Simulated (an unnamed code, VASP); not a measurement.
**MoSeO in VASP and in the unnamed code**

```
Mo O Se
1.0
     3.01185    0.00000    0.00000
    -1.50593    2.60834    0.00000
     0.00000    0.00000   30.15497
Mo O Se
1 1 1
Direct
  0.33333 0.66667 0.30567
  0.66667 0.33333 0.34274
  0.66667 0.33333 0.24697
```

Change from the starting cell: hydrostatic strain -1.5%.

Alike in both runs: task single point; functional PBE; k mesh 12 × 12 × 1; occupations fermi-dirac, width 0.02 eV; no spin polarisation.

```csv
,VASP,unnamed code
version,VASP 6.6.1,unnamed code
potentials or method,"VASP PAW PBE potentials, release 64 (Mo_sv, O, Se)","plane waves, PAW"
plane-wave cutoff (eV),520,420
valence electrons in the cell,26,36
```

|  | VASP | unnamed code | unnamed code less VASP |
| --- | --- | --- | --- |
| gap on the k mesh at the Fermi level (eV) | 1.02 | 1.02 | 0.000 |
| rms of the force components (eV/Å) | 0.173 | 0.150 | -0.0233 |

Atom by atom the forces differ by 0.023 eV/Å (rms over components). The functional is the same, so the differences come from potentials, cutoffs and numerics. VASP's potentials hold 26 valence electrons a cell and the unnamed code's 36, so a difference there can come from the potentials and not from the codes.

Time and hardware:

- unnamed code: 1.9 s of wall time on 4 threads of an AMD EPYC 9R45 (Zen 5), started by `dft run input.yaml --threads 4 --pin off --max-ram 5529MiB --backend cpu --events-out ev --progress --plain --runs-dir out`.

Each time is that of a single run on a shared host, so it is rough. A time includes anything else that the run computed. The unnamed code was a development build.
